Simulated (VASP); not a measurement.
# Be16H (a cell with a defect) in VASP: a series of runs

Runs on Be16H (a cell with a defect). Level: PBE. Tasks: single point.

Program: VASP 6.6.1. These are calculated values, not measurements. Logs are shortened: lines on timing, memory, paths and dates and some standing lists are left out, and cuts for length are marked.

**1. The cell of the first run**

The cell holds a defect, 17 atoms: a = 4.580 Å, b = 3.966 Å, c = 7.177 Å, α = 90.00°, β = 90.00°, γ = 90.00°.

**2. Single point, PBE**

Contents of INCAR:

```
SYSTEM = Be16H
  PREC = Accurate
  ENCUT = 520
  EDIFF = 1E-6
  ISMEAR = 0
  SIGMA = 0.05
  LREAL = Auto
  LASPH = .True.
  NELM = 60
  ALGO = Normal
  ISIF = 2
  LWAVE = .False.
  LCHARG = .False.
  GGA = PE
  NBANDS = 30
```

Contents of KPOINTS:

```
Automatic mesh
0
Gamma
  5 6 4
  0 0 0
```

Contents of POSCAR:

```
Be16H
1.0
   -2.2900000000     -3.9663960000      0.0000000000
    3.4350000000     -1.9831980000      0.0000000000
    0.0000000000      0.0000000000      7.1768600000
Be H
16 1
Direct
    0.7502377194      0.4963706941     -0.0024337665
    0.4930410870      0.3378983866      0.2463751009
    0.7502439439      0.5092699999      0.5025352499
    0.4988563091      0.3345674374      0.7488753216
    0.4989076287     -0.0010824634      0.0003778203
    0.2500536141      0.8315626734      0.2496261630
    0.4930033023     -0.0048748811      0.5028658110
    0.2501410048      0.8316253921      0.7526279278
    0.2501531894      0.5016454738     -0.0033433773
    0.0077546713      0.3379573920      0.2463463574
    0.2500292261      0.5020614058      0.4998781671
    0.0014961339      0.3344116431      0.7488852324
    0.0014573531     -0.0009219116      0.0003542011
    0.7502541985      0.8247868140      0.2465211358
    0.0077328596     -0.0048947310      0.5028721791
    0.7502321559      0.8374584866      0.7516574121
    0.7492648028      0.1687959883      0.3746291642
```

Potentials or basis: VASP PAW PBE potentials, release 64 (Be, H).

The run is started by

```bash
$ cat potpaw_PBE.64/Be/POTCAR potpaw_PBE.64/H/POTCAR > POTCAR
$ mpirun -np 1 vasp_std > vasp.out
```

OUTCAR:

```text
SYSTEM = Be16H
   PREC = Accurate
   ENCUT = 520
   EDIFF = 1E-6
   ISMEAR = 0
   LREAL = Auto
   LASPH = .True.
   NELM = 60
   ISIF = 2
   GGA = PE

 ion  position               nearest neighbor table
   1  0.750  0.496  0.998-  14 2.21  12 2.22   4 2.22  16 2.22   2 2.23  10 2.23  13 2.28   5 2.28
                             9 2.29   9 2.29   5 2.30  13 2.30
   2  0.493  0.338  0.246-  17 1.64   9 2.21   5 2.22  10 2.22   1 2.23  11 2.23   6 2.25  14 2.26
                             3 2.29   7 2.29   6 2.30  14 2.35  10 2.36
   3  0.750  0.509  0.503-  17 1.63  16 2.21  12 2.22   4 2.22  14 2.22   7 2.26  15 2.26   2 2.29
                            10 2.29  11 2.29  11 2.29   7 2.36  15 2.36
   4  0.499  0.335  0.749-   9 2.21   1 2.22   7 2.22   3 2.22  11 2.22   5 2.24   8 2.28  12 2.28
                            16 2.28   8 2.30  12 2.30  16 2.30
   5  0.499  0.999  0.000-   8 2.21  16 2.22  14 2.22   2 2.22   6 2.22   4 2.24   9 2.28  13 2.28
                             1 2.28   9 2.30  13 2.30   1 2.30
   6  0.250  0.832  0.250-  11 2.22  13 2.22   5 2.22  15 2.23   7 2.23   9 2.24  10 2.25   2 2.25
                            14 2.29  14 2.29  10 2.29   2 2.30
   7  0.493  0.995  0.503-   8 2.21   4 2.22  15 2.22   6 2.23  16 2.23  11 2.25   3 2.26  14 2.29
                             2 2.29  11 2.30   3 2.36  15 2.36
   8  0.250  0.832  0.753-   9 2.19  15 2.21   7 2.21  13 2.21   5 2.21  11 2.24   4 2.28  12 2.28
                            16 2.29  16 2.29  12 2.30   4 2.30
   9  0.250  0.502  0.997-   8 2.19  10 2.21   2 2.21   4 2.21  12 2.21   6 2.24   5 2.28  13 2.28
                             1 2.29   1 2.29  13 2.30   5 2.30
  10  0.008  0.338  0.246-   9 2.21  13 2.22   2 2.22  11 2.23   1 2.23   6 2.25  14 2.26   3 2.29
                            15 2.29   6 2.29  14 2.35   2 2.36
  11  0.250  0.502  0.500-  12 2.22   4 2.22   6 2.22  10 2.23   2 2.23   8 2.24  15 2.25   7 2.25
                             3 2.29   3 2.29  15 2.30   7 2.30
  12  0.001  0.334  0.749-   9 2.21   1 2.22  15 2.22   3 2.22  11 2.22  13 2.24   8 2.28   4 2.28
                            16 2.28   8 2.30   4 2.30  16 2.30
  13  0.001  0.999  0.000-   8 2.21  16 2.22  14 2.22  10 2.22   6 2.22  12 2.24   5 2.28   9 2.28
                             1 2.28   9 2.30   5 2.30   1 2.30
  14  0.750  0.825  0.247-   1 2.21  13 2.22   5 2.22   3 2.22   2 2.26  10 2.26   7 2.29  15 2.29
                             6 2.29   6 2.29   2 2.35  10 2.35
  15  0.008  0.995  0.503-   8 2.21  12 2.22   7 2.22   6 2.23  16 2.23  11 2.25   3 2.26  14 2.29
                            10 2.29  11 2.30   3 2.36   7 2.36
  16  0.750  0.837  0.752-   3 2.21  13 2.22   5 2.22   1 2.22   7 2.23  15 2.23  12 2.28   4 2.28
                             8 2.29   8 2.29   4 2.30  12 2.30
  17  0.749  0.169  0.375-   3 1.63   2 1.64

  LATTYP: Found a simple orthorhombic cell.
 ALAT       =     3.9663962620
 B/A-ratio  =     1.1547004875
 C/A-ratio  =     1.8094157835

  Lattice vectors:

 A1 = (  -3.4350000000,   1.9831980000,   0.0000000000)
 A2 = (  -2.2900000000,  -3.9663960000,   0.0000000000)
 A3 = (   0.0000000000,   0.0000000000,   7.1768600000)

Analysis of symmetry for initial positions (statically):
[... 176 lines left out ...]
  volume/ion in A,a.u.               =       7.67        51.75
  Fermi-wavevector in a.u.,A,eV,Ry     =   1.035573  1.956950 14.591049  1.072412
  Thomas-Fermi vector in A             =   2.169923
   LORBIT       =      0    0 simple, 1 ext, 2 COOP (PROOUT), +10 PAW based schemes
   GGA     = PE    functional components
   LHFCALC =     F    Hartree Fock is set to
   AEXX    =    0.0000 exact exchange contribution
   IVDW    =     0    specifies the selected vdW correction
   LEPSILON=     F    determine dielectric tensor
   LRPA    =     F    only Hartree local field effects (RPA)
 non-spin polarized calculation
 Gauss-broadening in eV      SIGMA  =   0.05
  energy-cutoff  :      520.00
  volume of cell :      130.38
 maximum number of plane-waves:      3532
 NGX is ok and might be reduce to    36

 number of electron      33.0000001 magnetization

 Free energy of the ion-electron system (eV)
  ---------------------------------------------------
  ext. energy  EPLUGINS =         0.00000000
  ---------------------------------------------------
  free energy    TOTEN  =       -61.78280787 eV

  energy without entropy =      -61.78103330  energy(sigma->0) =      -61.78192058

 E-fermi :   7.4148     XC(G=0): -10.5853

 val. band max:        7.4042951886   @ k =   0.0000   0.0000   0.0000
 cond. band min:       7.5124922670   @ k =   0.2000  -0.1667  -0.2500
 fundamental gap:      0.1081970785
 Fermi energy:         7.4148138366

 k-point     1 :       0.0000    0.0000    0.0000
  band No.  band energies     occupation
      1      -5.2003      2.00000
      2      -3.0265      2.00000
      3      -2.1745      2.00000
      4      -0.2032      2.00000
      5       0.9697      2.00000
      6       1.5440      2.00000
[... 733 lines left out ...]
     27      11.8948      0.00000
     28      12.3521      0.00000

 [... further k-points ...]

 [bands above 28 left out]

------------------------ aborting loop because EDIFF is reached ----------------------------------------

  FORCE on cell =-STRESS in cart. coord.  units (eV):
  Direction    XX          YY          ZZ          XY          YZ          ZX
  --------------------------------------------------------------------------------------
  -------------------------------------------------------------------------------------
  Total        0.4491389      0.4610454     -1.3246025      0.0111121     -0.0215779      0.0368612
  in kB        5.5194432      5.6657604    -16.2779663      0.1365555     -0.2651701      0.4529856
  external PRESSURE =      -1.6975875 kB  Pullay stress =       0.0000000 kB

 VOLUME and BASIS-vectors are now :
 -----------------------------------------------------------------------------
  energy-cutoff  :      520.00
  volume of cell :      130.38
      direct lattice vectors                 reciprocal lattice vectors
    -2.290000000 -3.966396000  0.000000000    -0.109170306 -0.189088533  0.000000000
     3.435000000 -1.983198000  0.000000000     0.218340611 -0.126059022  0.000000000
     0.000000000  0.000000000  7.176860000     0.000000000  0.000000000  0.139336702

 POSITION                                       TOTAL-FORCE (eV/Angst)
 -----------------------------------------------------------------------------------
     -0.01301     -3.96014      7.15939        -0.000938      0.000996     -0.002476
      0.03162     -2.62572      1.76820         0.007862      0.003261      0.001013
      0.03128     -3.98575      3.60663         0.009236     -0.007099      0.008456
      0.00686     -2.64218      5.37457        -0.004895     -0.000909      0.001523
      2.28878     -3.95992      0.00271         0.002440     -0.003281     -0.001064
      2.28380     -2.64097      1.79153        -0.008576      0.000660     -0.008126
[... 9 lines left out ...]
      1.15864     -4.63656      5.39454        -0.003656      0.002456     -0.001404
     -1.13600     -3.30664      2.68866        -0.014568     -0.003377     -0.007439
 -----------------------------------------------------------------------------------
    total drift:                                0.001031     -0.000699     -0.001288

  FREE ENERGIE OF THE ION-ELECTRON SYSTEM (eV)
  ---------------------------------------------------
  free  energy   TOTEN  =       -61.7828078683 eV

  energy  without entropy=      -61.7810332972  energy(sigma->0) =      -61.78192058
```

OSZICAR:

```text
N       E                     dE             d eps       ncg     rms          rms(c)
DAV:   1     0.341970686678E+02    0.34197E+02   -0.12739E+04  3720   0.929E+02
DAV:   2    -0.579587412881E+02   -0.92156E+02   -0.84913E+02  4892   0.170E+02
DAV:   3    -0.622707623580E+02   -0.43120E+01   -0.42137E+01  4854   0.305E+01
DAV:   4    -0.623210559596E+02   -0.50294E-01   -0.50128E-01  4744   0.382E+00
DAV:   5    -0.623216246002E+02   -0.56864E-03   -0.56837E-03  4656   0.320E-01    0.369E+00
DAV:   6    -0.619348439097E+02    0.38678E+00   -0.68686E-02  4794   0.196E+00    0.223E+00
DAV:   7    -0.617837475660E+02    0.15110E+00   -0.77782E-02  4426   0.194E+00    0.269E-01
DAV:   8    -0.617829567670E+02    0.79080E-03   -0.46685E-03  4600   0.348E-01    0.107E-01
DAV:   9    -0.617827981809E+02    0.15859E-03   -0.60248E-04  4414   0.100E-01    0.217E-02
DAV:  10    -0.617828033928E+02   -0.52119E-05   -0.83605E-05  4588   0.438E-02    0.702E-03
DAV:  11    -0.617828066036E+02   -0.32108E-05   -0.22691E-06  3810   0.842E-03    0.169E-03
DAV:  12    -0.617828078914E+02   -0.12878E-05   -0.23644E-07  2832   0.301E-03    0.288E-04
DAV:  13    -0.617828078683E+02    0.23054E-07   -0.23691E-08  2802   0.106E-03
   1 F= -.61782808E+02 E0= -.61781921E+02  d E =-.177457E-02
```

stdout:

```text
POSCAR found type information on POSCAR BeH
 POSCAR found :  2 types and      17 ions
 scaLAPACK will be used
 LDA part: xc-table for (Slater+PW92), standard interpolation
 POSCAR, INCAR and KPOINTS ok, starting setup
 FFT: planning ... GRIDC
 FFT: planning ... GRID_SOFT
 FFT: planning ... GRID
 WAVECAR not read
 entering main loop
```

It took 10 min on 1 thread of Oxide Virtual Turin-like, shared host; peak memory 0.27 GiB.

Results:

```yaml
Free_energy: -61.7828 eV
Pressure: -0.2 GPa
Largest_force: 0.017 eV/Å
Band_gap_on_the_k_mesh: zero (an odd number of electrons rules out a gap without spin polarisation)
```

Forces on the atoms (eV/Å):
```
Be  -0.001  0.001 -0.002
Be   0.008  0.003  0.001
Be   0.009 -0.007  0.008
Be  -0.005 -0.001  0.002
Be   0.002 -0.003 -0.001
Be  -0.009  0.001 -0.008
Be   0.004  0.006  0.001
Be  -0.002 -0.001  0.001
Be   0.006 -0.005 -0.002
Be   0.000  0.007  0.006
Be   0.001 -0.005  0.001
Be   0.003  0.003 -0.002
Be   0.000  0.002  0.003
Be  -0.007  0.002  0.003
Be   0.009 -0.001 -0.002
Be  -0.004  0.002 -0.001
H   -0.015 -0.003 -0.007
```

**3. Single point, PBE**

Contents of INCAR:

```
PREC = Accurate
ENCUT = 520
EDIFF = 1E-7
ISMEAR = 0
SIGMA = 0.05
LREAL = Auto
LASPH = True
NELM = 60
ALGO = Normal
ISIF = 2
LWAVE = False
LCHARG = True
GGA = PE
LELF = True
LVHAR = True
NBANDS = 30
```

Contents of KPOINTS:

```
regular mesh
0
Gamma
  5 6 4
```

Contents of POSCAR:

```
Be16H
1.0
   -2.2900000000     -3.9663960000      0.0000000000
    3.4350000000     -1.9831980000      0.0000000000
    0.0000000000      0.0000000000      7.1768600000
Be H
16 1
Direct
    0.7500464309      0.5077494001     -0.0032391667
    0.4924019423      0.3386149785      0.2531365696
    0.7499723169      0.4956081566      0.5018911206
    0.4988303104      0.3341173128      0.7505929058
    0.4928389223     -0.0038719979     -0.0031903374
    0.2498770082      0.8307859562      0.2504207498
    0.4987358605     -0.0010338758      0.4991072078
    0.2499406277      0.8313834649      0.7469374284
    0.2498842867      0.5019065098     -0.0000386216
    0.0076315540      0.3385021652      0.2531565317
    0.2499516541      0.5020391879      0.5028843534
    0.0010789403      0.3341158081      0.7506157237
    0.0071562340     -0.0037300566     -0.0031840546
    0.7500373128      0.8227935461      0.2527722963
    0.0011641997     -0.0010362475      0.4990916428
    0.7499695313      0.8364945732      0.7476561545
    0.7492054078      0.1590050686      0.1230110059
```

Potentials or basis: VASP PAW PBE potentials, release 64 (Be, H).

The run is started by

```bash
$ cat potpaw_PBE.64/Be/POTCAR potpaw_PBE.64/H/POTCAR > POTCAR
$ mpirun -np 1 vasp_std > vasp.out
```

OUTCAR:

```text
PREC = Accurate
   ENCUT = 520
   EDIFF = 1E-7
   ISMEAR = 0
   LREAL = Auto
   LASPH = True
   NELM = 60
   ISIF = 2
   GGA = PE

 ion  position               nearest neighbor table
   1  0.750  0.508  0.997-  16 2.21  12 2.22   4 2.22  14 2.22   5 2.27  13 2.27   2 2.29  10 2.29
                             9 2.29   9 2.29  13 2.35   5 2.35
   2  0.492  0.339  0.253-  11 2.21  10 2.22   7 2.22   9 2.23   3 2.23   6 2.25  14 2.25   1 2.29
                             5 2.29   6 2.30  10 2.36  14 2.36
   3  0.750  0.496  0.502-  14 2.21   4 2.22  12 2.22  16 2.22   2 2.23  10 2.23  15 2.28   7 2.28
                            11 2.29  11 2.29  15 2.30   7 2.30
   4  0.499  0.334  0.751-  11 2.21   3 2.22   1 2.22   5 2.22   9 2.22   7 2.24   8 2.28  12 2.28
[... 1006 lines left out ...]
  external PRESSURE =      -1.6821744 kB  Pullay stress =       0.0000000 kB

 VOLUME and BASIS-vectors are now :
 -----------------------------------------------------------------------------
  energy-cutoff  :      520.00
  volume of cell :      130.38
      direct lattice vectors                 reciprocal lattice vectors
    -2.290000000 -3.966396000  0.000000000    -0.109170306 -0.189088533  0.000000000
     3.435000000 -1.983198000  0.000000000     0.218340611 -0.126059022  0.000000000
     0.000000000  0.000000000  7.176860000     0.000000000  0.000000000  0.139336702

 POSITION                                       TOTAL-FORCE (eV/Angst)
 -----------------------------------------------------------------------------------
      0.02651     -3.98195      7.15361         0.001307     -0.000007     -0.000025
      0.03554     -2.62460      1.81673        -0.007051     -0.000916     -0.000433
     -0.01502     -3.95758      3.60200        -0.000772      0.000523     -0.002093
      0.00537     -2.64118      5.38690         0.002503      0.003579     -0.000429
      2.29310     -3.93031      7.15396        -0.004469      0.017997     -0.013495
      2.28153     -2.63872      1.79723         0.009082     -0.005733     -0.004325
[... 9 lines left out ...]
      1.15593     -4.63361      5.36582         0.002417     -0.001323      0.005445
     -1.16950     -3.28698      0.88283         0.026959     -0.024069      0.022341
 -----------------------------------------------------------------------------------
    total drift:                               -0.000205     -0.000027      0.000278

  FREE ENERGIE OF THE ION-ELECTRON SYSTEM (eV)
  ---------------------------------------------------
  free  energy   TOTEN  =       -61.7821798531 eV

  energy  without entropy=      -61.7807416281  energy(sigma->0) =      -61.78146074
```

Wall time 7.1 min (1 thread of Oxide Virtual Turin-like, shared host); peak memory 0.27 GiB.

What came out:

```
Free energy            : -61.7822 eV
Pressure               : -0.2 GPa
Largest force          : 0.042 eV/Å
Band gap on the k mesh : zero (an odd number of electrons rules out a gap without spin polarisation)
```

Forces on the atoms (eV/Å):
```
Be   0.001  0.000  0.000
Be  -0.007 -0.001  0.000
Be  -0.001  0.001 -0.002
Be   0.003  0.004  0.000
Be  -0.004  0.018 -0.013
Be   0.009 -0.006 -0.004
Be   0.000  0.004 -0.001
Be   0.006 -0.004  0.001
Be  -0.003  0.001  0.001
Be  -0.002  0.010 -0.002
Be  -0.007  0.004  0.001
Be  -0.002 -0.004 -0.001
Be  -0.015 -0.002 -0.011
Be  -0.004  0.003  0.006
Be  -0.003 -0.002 -0.001
Be   0.002 -0.001  0.005
H    0.027 -0.024  0.022
```

Stress tensor (GPa, compression positive):
```
 0.54  0.00 -0.02
 0.00  0.55  0.01
-0.02  0.01 -1.59
```

**4. Single point, PBE**

Contents of INCAR:

```
SYSTEM = Be16H
PREC = Accurate
ENCUT = 520
EDIFF = 1E-7
ISMEAR = 0
SIGMA = 0.05
LREAL = Auto
LASPH = .TRUE.
NELM = 100
ALGO = Normal
ISIF = 2
LWAVE = .FALSE.
LCHARG = .FALSE.
GGA = PE
NBANDS = 30
```

Contents of KPOINTS:

```
regular mesh
0
G
  5 6 4
  0 0 0
```

Contents of POSCAR:

```
Be16H
1.0
   -2.2900000000     -3.9663960000      0.0000000000
    3.4350000000     -1.9831980000      0.0000000000
    0.0000000000      0.0000000000      7.1768600000
Be H
16 1
Direct
    0.7502376661      0.4963706711     -0.0024337942
    0.4930411483      0.3378984657      0.2463751557
    0.7502439574      0.5092700619      0.5025352313
    0.4988563041      0.3345673759      0.7488752741
    0.4989075666     -0.0010825830      0.0003778811
    0.2500535987      0.8315626611      0.2496261596
    0.4930032372     -0.0048749889      0.5028658773
    0.2501410218      0.8316253100      0.7526278902
    0.2501532499      0.5016453981     -0.0033433842
    0.0077548103      0.3379573554      0.2463463130
    0.2500292077      0.5020613932      0.4998782197
    0.0014961624      0.3344117065      0.7488851671
    0.0014573215     -0.0009219021      0.0003541939
    0.7502541895      0.8247869269      0.2465211806
    0.0077328293     -0.0048948533      0.5028721474
    0.7502322192      0.8374584518      0.7516574101
    0.7492648243      0.1687960546      0.3746291554
```

The run is started by

```bash
$ cat potpaw_PBE.64/Be/POTCAR potpaw_PBE.64/H/POTCAR > POTCAR
$ mpirun -np 1 vasp_std > vasp.out
```

Wall time 8.7 min (1 thread of Oxide Virtual Turin-like, shared host); peak memory 0.28 GiB.

The run converged. Its results:

| Property | Result |
| --- | --- |
| Free energy | -61.7828 eV |
| Pressure | -0.2 GPa |
| Largest force | 0.017 eV/Å |
| Band gap on the k mesh | zero (an odd number of electrons rules out a gap without spin polarisation) |

Forces in eV/Å, atoms in the order of the input:
```
Be  -0.001  0.001 -0.002
Be   0.008  0.003  0.001
Be   0.009 -0.007  0.008
Be  -0.005 -0.001  0.002
Be   0.002 -0.003 -0.001
Be  -0.009  0.001 -0.008
Be   0.004  0.006  0.001
Be  -0.002 -0.001  0.001
Be   0.006 -0.005 -0.002
Be   0.000  0.007  0.006
Be   0.001 -0.005  0.001
Be   0.003  0.003 -0.002
Be   0.000  0.002  0.003
Be  -0.007  0.002  0.003
Be   0.009 -0.001 -0.002
Be  -0.004  0.002 -0.001
H   -0.015 -0.003 -0.007
```

Stress tensor (GPa, compression positive):
```
 0.55  0.01  0.05
 0.01  0.57 -0.03
 0.05 -0.03 -1.63
```

Levels at points of the mesh, in eV from the Fermi level:
```
           k point  band 13  band 14  band 15  band 16  band 17  band 18  band 19  band 20
(0.00, 0.00, 0.00)    -4.15    -3.69    -0.05    -0.01     0.31     0.41     0.76     1.03
(0.00, 0.50, 0.00)    -3.73    -3.71    -2.85    -2.64     0.19     0.48     0.66     0.74
(0.00, 0.00, 0.50)    -2.43    -2.24    -2.09    -2.01     0.42     1.35     1.53     1.70
(0.00, 0.50, 0.50)    -3.88    -3.86    -3.66    -3.60     0.80     1.50     1.55     1.91
```

The gap in the log of VASP goes by the Fermi energy; the results here count the filled bands.